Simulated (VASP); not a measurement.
A run of VASP 6.6.1 is set up as follows.

Contents of POSCAR:

```
BN
1.0
    2.5039917043      0.0000000000      0.0000000000
   -1.2519958522      2.1685204268      0.0000000000
    0.0000000000      0.0000000000      6.6612000000
B N
2 2
Direct
    0.3600591824      0.6862313460      0.2500000000
    0.6399408176      0.3137686540      0.7500000000
    0.3066461145      0.6471302666      0.7500000000
    0.6933538855      0.3528697334      0.2500000000
```

INCAR.step1

```
ALGO     = Normal         # electronic algorithm
EDIFF    = 1E-4           # SCF threshold, eV
ENCUT    = 520            # plane-wave cutoff, eV
GGA      = PE             # functional
ISMEAR   = 0              # smearing method
LASPH    = True           # aspherical terms in the spheres
LCHARG   = False          # write CHGCAR
LREAL    = False          # projectors in reciprocal space
LWAVE    = True           # write WAVECAR
NBANDS   = 16             # bands
NELM     = 100            # most SCF steps
PREC     = Accurate       # precision mode
SIGMA    = 0.05           # smearing width, eV
```

INCAR.step2

```
ALGO     = Normal         # electronic algorithm
EDIFF    = 1E-6           # SCF threshold, eV
ENCUT    = 520            # plane-wave cutoff, eV
ISIF     = 2              # what is computed and relaxed
ISMEAR   = 0              # smearing method
ISTART   = 1            
LASPH    = True           # aspherical terms in the spheres
LCHARG   = False          # write CHGCAR
LMIXTAU  = True         
LREAL    = False          # projectors in reciprocal space
LWAVE    = False          # write WAVECAR
METAGGA  = R2SCAN         # meta-GGA
NBANDS   = 16             # bands
NELM     = 100            # most SCF steps
PREC     = Accurate       # precision mode
SIGMA    = 0.05           # smearing width, eV
```

Contents of KPOINTS:

```
k-points
0
Gamma
  12 12 4
```

Potentials or basis: VASP PAW PBE potentials, release 64 (B, N).

Run with:

```console
$ cat potpaw_PBE.64/B/POTCAR potpaw_PBE.64/N/POTCAR > POTCAR
$ cp INCAR.step1 INCAR
$ mpirun -np 1 vasp_std > vasp.out
$ cp INCAR.step2 INCAR
$ mpirun -np 1 vasp_std > vasp.out
```

**Question.** What does it give for the pressure?

**Answer.** -0.2 GPa.

**Question.** Estimate the largest force.

**Answer.** 0.009 eV/Å.

Stress tensor (GPa, compression positive):
```
-0.57  0.06  0.00
 0.06 -0.70  0.00
 0.00  0.00  0.60
```

Caveat: the PAW data sets were made with another functional, which shifts forces and pressure a little.

Cost: the r2SCAN single point behind this (4 atoms in its input) took 3.6 min on one MPI rank of AMD EPYC 9R45 (Zen 5). The host was shared, so the time is rough.
